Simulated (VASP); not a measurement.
# Er4Se (P4/mmm) in VASP: a series of runs

Runs on Er4Se. Level: PBE. Tasks: single point, relaxation of cell and atoms.

Program: VASP 6.6.1. These are calculated values, not measurements. Logs are shortened: lines on timing, memory, paths and dates and some standing lists are left out, and cuts for length are marked.

## Step 1: The cell of the first run

The structure is tetragonal, space group P4/mmm (No. 123). The conventional cell has a = 3.952 Å, b = 3.952 Å, c = 8.047 Å, α = 90.00°, β = 90.00°, γ = 90.00°. Within 2.8 Å of Er (site symmetry 4mm) lie 1 Er at 2.11 Å. Er (site symmetry 4mm) has 14 Er at 2.94 to 4.12 Å and 4 Se at 3.46 Å within 4.2 Å. Within 4.0 Å of Se (site symmetry 4/mmm) lie 10 Er at 2.97 to 3.46 Å and 4 Se at 3.95 Å.

The cell was generated, and may not be a known phase.

## Step 2: Single point, PBE

The input, INCAR:

```
ALGO = Normal ; EDIFF = 1E-6
ENCUT = 500 ; GGA = PE
GGA_COMPAT = False ; ISIF = 2
ISMEAR = 0 ; LASPH = True
LCHARG = True ; LELF = True
LMAXMIX = 6 ; LREAL = False
LVHAR = True ; LWAVE = False
NBANDS = 29 ; NELM = 200
PREC = Accurate ; SIGMA = 0.1
```

The input, KPOINTS:

```
k-points
0
Gamma
  4 4 2
```

The input, POSCAR:

```
Er4Se
1.0
    3.9517619600      0.0000000000      0.0000000000
    0.0000000000      3.9517619600      0.0000000000
    0.0000000000      0.0000000000      8.0467794200
Er Se
4 1
Direct
    0.5000000000      0.5000000000      0.6309013300
    0.5000000000      0.5000000000      0.3690986700
    0.0000000000      0.0000000000      0.2544023100
    0.0000000000      0.0000000000      0.7455976900
    0.5000000000      0.5000000000      0.0000000000
```

Potentials or basis: VASP PAW PBE potentials, release 64 (Er_3, Se), 4f in core.

Run with:

```
$ cat potpaw_PBE.64/Er_3/POTCAR potpaw_PBE.64/Se/POTCAR > POTCAR
$ mpirun -np 1 vasp_std > vasp.out
```

OUTCAR:

```text
EDIFF = 1E-6
   ENCUT = 500
   GGA = PE
   ISIF = 2
   ISMEAR = 0
   LASPH = True
   LREAL = False
   NELM = 200
   PREC = Accurate

 ion  position               nearest neighbor table
   1  0.500  0.500  0.631-   2 2.11   4 2.94   4 2.94   4 2.94   4 2.94   5 2.97
   2  0.500  0.500  0.369-   1 2.11   3 2.94   3 2.94   3 2.94   3 2.94   5 2.97
   3  0.000  0.000  0.254-   2 2.94   2 2.94   2 2.94   2 2.94
   4  0.000  0.000  0.746-   1 2.94   1 2.94   1 2.94   1 2.94
   5  0.500  0.500  0.000-   1 2.97   2 2.97

  LATTYP: Found a simple tetragonal cell.
 ALAT       =     3.9517619600
 C/A-ratio  =     2.0362510448

  Lattice vectors:

 A1 = (   3.9517619600,   0.0000000000,   0.0000000000)
 A2 = (   0.0000000000,   3.9517619600,   0.0000000000)
 A3 = (   0.0000000000,   0.0000000000,   8.0467794200)

Analysis of symmetry for initial positions (statically):
=====================================================================
 Subroutine PRICEL returns:
 Original cell was already a primitive cell.

 Routine SETGRP: Setting up the symmetry group for a
 simple tetragonal supercell.

 Subroutine GETGRP returns: Found 16 space group operations
 (whereof 16 operations were pure point group operations)
 out of a pool of 16 trial point group operations.

The static configuration has the point symmetry D_4h.

Analysis of symmetry for dynamics (positions and initial velocities):
=====================================================================
 Subroutine PRICEL returns:
 Original cell was already a primitive cell.

 Routine SETGRP: Setting up the symmetry group for a
 simple tetragonal supercell.

 Subroutine GETGRP returns: Found 16 space group operations
 (whereof 16 operations were pure point group operations)
 out of a pool of 16 trial point group operations.

The dynamic configuration has the point symmetry D_4h.

 Subroutine INISYM returns: Found 16 space group operations
 (whereof 16 operations are pure point group operations),
 and found     1 'primitive' translations

----------------------------------------------------------------------------------------

                                     Primitive cell

  volume of cell :     125.6619

  direct lattice vectors                    reciprocal lattice vectors
     3.951761960  0.000000000  0.000000000     0.253051679  0.000000000  0.000000000
     0.000000000  3.951761960  0.000000000     0.000000000  0.253051679  0.000000000
[... 80 lines left out ...]
   EDIFFG = 0.1E-04   stopping-criterion for IOM
   NSW    =      0    number of steps for IOM
   IBRION =     -1    ionic relax: 0-MD 1-quasi-New 2-CG
   NFREE  =      0    steps in history (QN), initial steepest desc. (CG)
   ISIF   =      2    stress and relaxation
   ISYM   =      2    0-nonsym 1-usesym 2-fastsym
   POTIM  = 0.5000    time-step for ionic-motion
   TEBEG  =    0.0;   TEEND  =   0.0 temperature during run
   PSTRESS=    0.0 pullay stress
   NELECT =      42.0000    total number of electrons
   NUPDOWN=      -1.0000    fix difference up-down
   EMIN   =  10.00;   EMAX   =-10.00  energy-range for DOS
   EFERMI =   0.00;   METHOD = LEGACY
   ISMEAR =     0;   SIGMA  =   0.10  broadening in eV -4-tet -1-fermi 0-gaus
   EFERMI_NEDOS =   21; number of points for ismear=-14 and -15
   IALGO  =     38    algorithm
   IMIX   =      4    mixing-type and parameters
     AMIX     =   0.40;   BMIX     =  1.00
     AMIX_MAG =   1.60;   BMIX_MAG =  1.00
  volume/ion in A,a.u.               =      25.13       169.60
  Fermi-wavevector in a.u.,A,eV,Ry     =   1.136118  2.146951 17.561907  1.290764
  Thomas-Fermi vector in A             =   2.272823
   LORBIT       =      0    0 simple, 1 ext, 2 COOP (PROOUT), +10 PAW based schemes
   GGA     = PE    functional components
   LHFCALC =     F    Hartree Fock is set to
   AEXX    =    0.0000 exact exchange contribution
   IVDW    =     0    specifies the selected vdW correction
   LEPSILON=     F    determine dielectric tensor
   LRPA    =     F    only Hartree local field effects (RPA)
 non-spin polarized calculation
 Gauss-broadening in eV      SIGMA  =   0.10
  energy-cutoff  :      500.00
  volume of cell :      125.66
 maximum number of plane-waves:      3210
 NGX is ok and might be reduce to    30
   NGX = 15   NGY = 15   NGZ = 29

 number of electron      41.9999991 magnetization

 Free energy of the ion-electron system (eV)
  ---------------------------------------------------
  ext. energy  EPLUGINS =         0.00000000
  ---------------------------------------------------
  free energy    TOTEN  =       -17.08900845 eV

  energy without entropy =      -17.06463542  energy(sigma->0) =      -17.07682194

 E-fermi :   3.9519     XC(G=0): -10.3392

 val. band max:        3.9307104134   @ k =   0.5000   0.0000   0.0000
 cond. band min:       3.9804772988   @ k =   0.2500   0.0000   0.0000
 fundamental gap:      0.0497668853
 Fermi energy:         3.9519139604

 k-point     1 :       0.0000    0.0000    0.0000
  band No.  band energies     occupation
      1     -23.7220      2.00000
      2     -21.4607      2.00000
      3     -21.4607      2.00000
      4     -21.2287      2.00000
      5     -21.2287      2.00000
      6     -21.1414      2.00000
[... 373 lines left out ...]
     28       6.7059      0.00000
     29       6.9377      0.00000

------------------------ aborting loop because EDIFF is reached ----------------------------------------

  FORCE on cell =-STRESS in cart. coord.  units (eV):
  Direction    XX          YY          ZZ          XY          YZ          ZX
  --------------------------------------------------------------------------------------
  -------------------------------------------------------------------------------------
  Total        4.8991576      4.8991576     21.9316863      0.0000000      0.0000000      0.0000000
  in kB       62.4637915     62.4637915    279.6269061      0.0000000      0.0000000      0.0000000
  external PRESSURE =     134.8514964 kB  Pullay stress =       0.0000000 kB

 VOLUME and BASIS-vectors are now :
 -----------------------------------------------------------------------------
  energy-cutoff  :      500.00
  volume of cell :      125.66
      direct lattice vectors                 reciprocal lattice vectors
     3.951761960  0.000000000  0.000000000     0.253051679  0.000000000  0.000000000
     0.000000000  3.951761960  0.000000000     0.000000000  0.253051679  0.000000000
     0.000000000  0.000000000  8.046779420     0.000000000  0.000000000  0.124273321

 POSITION                                       TOTAL-FORCE (eV/Angst)
 -----------------------------------------------------------------------------------
      1.97588      1.97588      5.07672        -0.000000      0.000000     11.953828
      1.97588      1.97588      2.97006        -0.000000      0.000000    -11.953828
      0.00000      0.00000      2.04712         0.000000     -0.000000     -0.860092
      0.00000      0.00000      5.99966         0.000000     -0.000000      0.860092
      1.97588      1.97588      0.00000        -0.000000     -0.000000      0.000000
 -----------------------------------------------------------------------------------
    total drift:                                0.000000      0.000000     -0.000000

  FREE ENERGIE OF THE ION-ELECTRON SYSTEM (eV)
  ---------------------------------------------------
  free  energy   TOTEN  =       -17.0890084520 eV

  energy  without entropy=      -17.0646354224  energy(sigma->0) =      -17.07682194
```

It took 72 s on 1 thread of Intel Xeon 6975P-C (Granite Rapids), shared host; peak memory 0.22 GiB.

Results:

| Quantity | Value |
| --- | --- |
| Free energy | -17.0890 eV |
| Pressure | 13.5 GPa |
| Largest force | 11.954 eV/Å |
| Band gap on the k mesh | zero (bands 21 and 22 overlap by 1.78 eV) |

Forces on the atoms (eV/Å):
```
Er    0.000   0.000  11.954
Er    0.000   0.000 -11.954
Er    0.000   0.000  -0.860
Er    0.000   0.000   0.860
Se    0.000   0.000   0.000
```

Caveat: the k points lie up to 0.40 Å⁻¹ apart, too coarse for converged energies and pressures of a metal; spin-orbit coupling is left out, which moves the levels of the heavy elements; the 4f electrons are frozen in the core, so they carry no moment and show no levels; the run has no spin polarisation; forces of over 1 eV/Å act on the atoms, so gaps and moduli don't describe the material at rest.

## Step 3: Single point, PBE

This run uses another cell than the first one, of 28.97 Å³/atom.

The input, INCAR:

```
SYSTEM = Er4Se
PREC = Accurate
ENCUT = 500
EDIFF = 1E-6
ISMEAR = 0
SIGMA = 0.1
LREAL = .FALSE.
LASPH = .TRUE.
NELM = 200
ALGO = Normal
ISIF = 2
LWAVE = .FALSE.
LCHARG = .FALSE.
GGA = PE
NBANDS = 29
GGA_COMPAT = .FALSE.
LMAXMIX = 6
```

The input, KPOINTS:

```
Automatic mesh
0
G
  4 4 2
  0 0 0
```

The input, POSCAR:

```
Er4Se
1.0
    3.4868575151      0.0000000000      0.0000000000
    0.0000000000      3.4868575151      0.0000000000
    0.0000000000      0.0000000000     11.9129120473
Er Se
4 1
Direct
    0.5000000000      0.5000000000      0.6427863456
    0.5000000000      0.5000000000      0.3572136544
    0.0000000000      0.0000000000      0.1477517680
    0.0000000000      0.0000000000      0.8522482320
    0.5000000000      0.5000000000      0.0000000000
```

Potentials or basis: VASP PAW PBE potentials, release 64 (Er_3, Se), 4f in core.

Run with:

```
$ cat potpaw_PBE.64/Er_3/POTCAR potpaw_PBE.64/Se/POTCAR > POTCAR
$ mpirun -np 1 vasp_std > vasp.out
```

Wall time 76 s (1 thread of Intel Xeon 6975P-C (Granite Rapids), shared host); peak memory 0.25 GiB.

Results (log left out):

```yaml
Free_energy: -23.5716 eV
Pressure: 0.6 GPa
Largest_force: 0.019 eV/Å
Band_gap_on_the_k_mesh: zero (bands 21 and 22 overlap by 0.54 eV)
```

Forces on the atoms (eV/Å):
```
Er   0.000  0.000 -0.019
Er   0.000  0.000  0.019
Er   0.000  0.000  0.019
Er   0.000  0.000 -0.019
Se   0.000  0.000  0.000
```

Levels at points of the mesh, in eV from the Fermi level:
| k point | band 17 | band 18 | band 19 | band 20 | band 21 | band 22 | band 23 | band 24 | band 25 | band 26 |
| --- | --- | --- | --- | --- | --- | --- | --- | --- | --- | --- |
| (0.00, 0.00, 0.00) | -2.46 | -2.46 | -1.92 | -0.97 | -0.49 | -0.35 | 0.39 | 0.78 | 1.00 | 1.06 |
| (0.50, 0.00, 0.00) | -2.13 | -1.85 | -1.42 | -1.02 | -0.27 | 0.51 | 0.65 | 0.84 | 1.19 | 1.28 |
| (0.50, 0.50, 0.00) | -1.58 | -0.82 | -0.77 | -0.28 | -0.28 | -0.01 | -0.01 | 0.40 | 1.98 | 1.98 |
| (0.00, 0.00, 0.50) | -2.46 | -2.46 | -1.62 | -0.93 | -0.60 | -0.08 | 0.47 | 0.69 | 0.75 | 1.02 |
| (0.50, 0.00, 0.50) | -2.13 | -1.93 | -1.54 | -0.65 | -0.54 | 0.47 | 0.80 | 0.87 | 0.99 | 1.40 |
| (0.50, 0.50, 0.50) | -1.31 | -1.26 | -0.42 | -0.42 | -0.39 | 0.23 | 0.23 | 0.65 | 0.70 | 1.66 |

Caveat: the k points lie up to 0.45 Å⁻¹ apart, too coarse for converged energies and pressures of a metal; spin-orbit coupling is left out, which moves the levels of the heavy elements; the 4f electrons are frozen in the core, so they carry no moment and show no levels; the run has no spin polarisation.

## Step 4: Single point, PBE

This run uses another cell than the first one, of 29.13 Å³/atom.

The input, INCAR:

```
PREC     = Accurate       # precision mode
ENCUT    = 500            # plane-wave cutoff, eV
EDIFF    = 1E-6           # SCF threshold, eV
ISMEAR   = 0              # smearing method
SIGMA    = 0.1            # smearing width, eV
LREAL    = False          # projectors in reciprocal space
LASPH    = True           # aspherical terms in the spheres
NELM     = 200            # most SCF steps
ALGO     = Normal         # electronic algorithm
ISIF     = 2              # what is computed and relaxed
LWAVE    = False          # write WAVECAR
LCHARG   = True           # write CHGCAR
GGA      = PE             # functional
LELF     = True           # ELF
LVHAR    = True         
NBANDS   = 29             # bands
GGA_COMPAT= False        
LMAXMIX  = 6              # l up to which the mixer works
```

The input, KPOINTS:

```
regular mesh
0
Gamma
  6 6 2
```

The input, POSCAR:

```
Er4Se
1.0
    3.5126058975      0.0000000000      0.0000000000
    0.0000000000      3.5126058975      0.0000000000
    0.0000000000      0.0000000000     11.8058488818
Er Se
4 1
Direct
    0.5000000000      0.5000000000      0.6454557605
    0.5000000000      0.5000000000      0.3545442395
    0.0000000000      0.0000000000      0.1488973778
    0.0000000000      0.0000000000      0.8511026222
    0.5000000000      0.5000000000      0.0000000000
```

Potentials or basis: VASP PAW PBE potentials, release 64 (Er_3, Se), 4f in core.

Run with:

```
$ cat potpaw_PBE.64/Er_3/POTCAR potpaw_PBE.64/Se/POTCAR > POTCAR
$ mpirun -np 1 vasp_std > vasp.out
```

OUTCAR:

```text
PREC = Accurate
   ENCUT = 500
   EDIFF = 1E-6
   ISMEAR = 0
   LREAL = False
   LASPH = True
   NELM = 200
   ISIF = 2
   GGA = PE

 ion  position               nearest neighbor table
   1  0.500  0.500  0.645-   2 3.43   4 3.47   4 3.47   4 3.47   4 3.47
   2  0.500  0.500  0.355-   1 3.43   3 3.47   3 3.47   3 3.47   3 3.47
   3  0.000  0.000  0.149-   5 3.04   5 3.04   5 3.04   5 3.04   2 3.47   2 3.47   2 3.47   2 3.47
                             4 3.52
   4  0.000  0.000  0.851-   5 3.04   5 3.04   5 3.04   5 3.04   1 3.47   1 3.47   1 3.47   1 3.47
                             3 3.52
   5  0.500  0.500  0.000-   3 3.04   4 3.04   3 3.04   4 3.04   3 3.04   4 3.04   3 3.04   4 3.04

  LATTYP: Found a simple tetragonal cell.
 ALAT       =     3.5126058975
 C/A-ratio  =     3.3609944373

  Lattice vectors:

 A1 = (   3.5126058975,   0.0000000000,   0.0000000000)
 A2 = (   0.0000000000,   3.5126058975,   0.0000000000)
 A3 = (   0.0000000000,   0.0000000000,  11.8058488818)

Analysis of symmetry for initial positions (statically):
=====================================================================
 Subroutine PRICEL returns:
 Original cell was already a primitive cell.

[... 174 lines left out ...]
 cond. band min:       3.4190401061   @ k =   0.3333   0.1667   0.5000
 fundamental gap:      0.0304136614
 Fermi energy:         3.3926717535

 k-point     1 :       0.0000    0.0000    0.0000
  band No.  band energies     occupation
      1     -21.7641      2.00000
      2     -21.5738      2.00000
      3     -21.4813      2.00000
      4     -21.3868      2.00000
      5     -21.3868      2.00000
      6     -21.3694      2.00000
[... 629 lines left out ...]
     28       6.6296      0.00000
     29       6.6317      0.00000

------------------------ aborting loop because EDIFF is reached ----------------------------------------

  FORCE on cell =-STRESS in cart. coord.  units (eV):
  Direction    XX          YY          ZZ          XY          YZ          ZX
  --------------------------------------------------------------------------------------
  -------------------------------------------------------------------------------------
  Total        0.4156509      0.4156509      0.4430638      0.0000000      0.0000000      0.0000000
  in kB        4.5717576      4.5717576      4.8732733      0.0000000      0.0000000      0.0000000
  external PRESSURE =       4.6722628 kB  Pullay stress =       0.0000000 kB

 VOLUME and BASIS-vectors are now :
 -----------------------------------------------------------------------------
  energy-cutoff  :      500.00
  volume of cell :      145.67
      direct lattice vectors                 reciprocal lattice vectors
     3.512605897  0.000000000  0.000000000     0.284688926  0.000000000  0.000000000
     0.000000000  3.512605897  0.000000000     0.000000000  0.284688926  0.000000000
     0.000000000  0.000000000 11.805848882     0.000000000  0.000000000  0.084703778

 POSITION                                       TOTAL-FORCE (eV/Angst)
 -----------------------------------------------------------------------------------
      1.75630      1.75630      7.62015         0.000000     -0.000000     -0.035563
      1.75630      1.75630      4.18570         0.000000      0.000000      0.035563
      0.00000      0.00000      1.75786         0.000000      0.000000      0.013449
      0.00000      0.00000     10.04799        -0.000000      0.000000     -0.013449
      1.75630      1.75630      0.00000         0.000000     -0.000000      0.000000
 -----------------------------------------------------------------------------------
    total drift:                                0.000000      0.000000     -0.000000

  FREE ENERGIE OF THE ION-ELECTRON SYSTEM (eV)
  ---------------------------------------------------
  free  energy   TOTEN  =       -23.5009128660 eV

  energy  without entropy=      -23.4525757480  energy(sigma->0) =      -23.47674431
```

OSZICAR:

```text
N       E                     dE             d eps       ncg     rms          rms(c)
DAV:   1     0.298771222791E+03    0.29877E+03   -0.17246E+04  1859   0.138E+03
DAV:   2     0.139320724016E+02   -0.28484E+03   -0.27784E+03  1927   0.866E+02
DAV:   3    -0.199520125192E+02   -0.33884E+02   -0.31355E+02  2169   0.225E+02
DAV:   4    -0.235586655481E+02   -0.36067E+01   -0.33335E+01  1995   0.563E+01
DAV:   5    -0.238826035792E+02   -0.32394E+00   -0.30858E+00  2096   0.134E+01    0.367E+01
DAV:   6    -0.235759738416E+02    0.30663E+00   -0.31013E+00  2096   0.150E+01    0.208E+01
DAV:   7    -0.239928135569E+02   -0.41684E+00   -0.52299E+00  2128   0.148E+01    0.653E+00
DAV:   8    -0.234987385860E+02    0.49407E+00   -0.33929E+00  2192   0.102E+01    0.185E+00
DAV:   9    -0.235005906565E+02   -0.18521E-02   -0.15499E-01  1992   0.290E+00    0.460E-01
DAV:  10    -0.235011356587E+02   -0.54500E-03   -0.12124E-02  2000   0.102E+00    0.353E-01
DAV:  11    -0.235008712932E+02    0.26437E-03   -0.16278E-03  2104   0.553E-01    0.109E-01
DAV:  12    -0.235009138991E+02   -0.42606E-04   -0.61718E-04  2064   0.190E-01    0.335E-02
DAV:  13    -0.235009128969E+02    0.10022E-05   -0.47390E-05  1984   0.107E-01    0.175E-02
DAV:  14    -0.235009128660E+02    0.30877E-07   -0.30938E-06  1280   0.248E-02
   1 F= -.23500913E+02 E0= -.23476744E+02  d E =-.483371E-01
```

Wall time 1.8 min (1 thread of Intel Xeon 6975P-C (Granite Rapids), shared host); peak memory 0.27 GiB.

What came out:

- Free energy: -23.5009 eV
- Pressure: 0.5 GPa
- Largest force: 0.036 eV/Å
- Band gap on the k mesh: zero (bands 21 and 22 overlap by 0.39 eV)

Forces in eV/Å, atoms in the order of the input:
```
Er   0.000  0.000 -0.036
Er   0.000  0.000  0.036
Er   0.000  0.000  0.013
Er   0.000  0.000 -0.013
Se   0.000  0.000  0.000
```

Levels at points of the mesh, in eV from the Fermi level:
| k point | band 19 | band 20 | band 21 | band 22 | band 23 | band 24 |
| --- | --- | --- | --- | --- | --- | --- |
| (0.00, 0.00, 0.00) | -1.76 | -0.88 | -0.42 | -0.32 | 0.57 | 0.97 |
| (0.50, 0.00, 0.00) | -1.34 | -0.91 | -0.23 | 0.66 | 0.81 | 1.02 |
| (0.50, 0.50, 0.00) | -0.69 | -0.20 | -0.20 | 0.07 | 0.07 | 0.52 |
| (0.00, 0.00, 0.50) | -1.48 | -0.83 | -0.52 | -0.04 | 0.68 | 0.85 |
| (0.50, 0.00, 0.50) | -1.47 | -0.55 | -0.48 | 0.60 | 1.00 | 1.01 |
| (0.50, 0.50, 0.50) | -0.33 | -0.33 | -0.27 | 0.28 | 0.28 | 0.72 |

Caveat: spin-orbit coupling is left out, which moves the levels of the heavy elements; the 4f electrons are frozen in the core, so they carry no moment and show no levels; the run has no spin polarisation.

(Part 1 of 2 ends here.)

The gap in the log of VASP goes by the Fermi energy; the results here count the filled bands.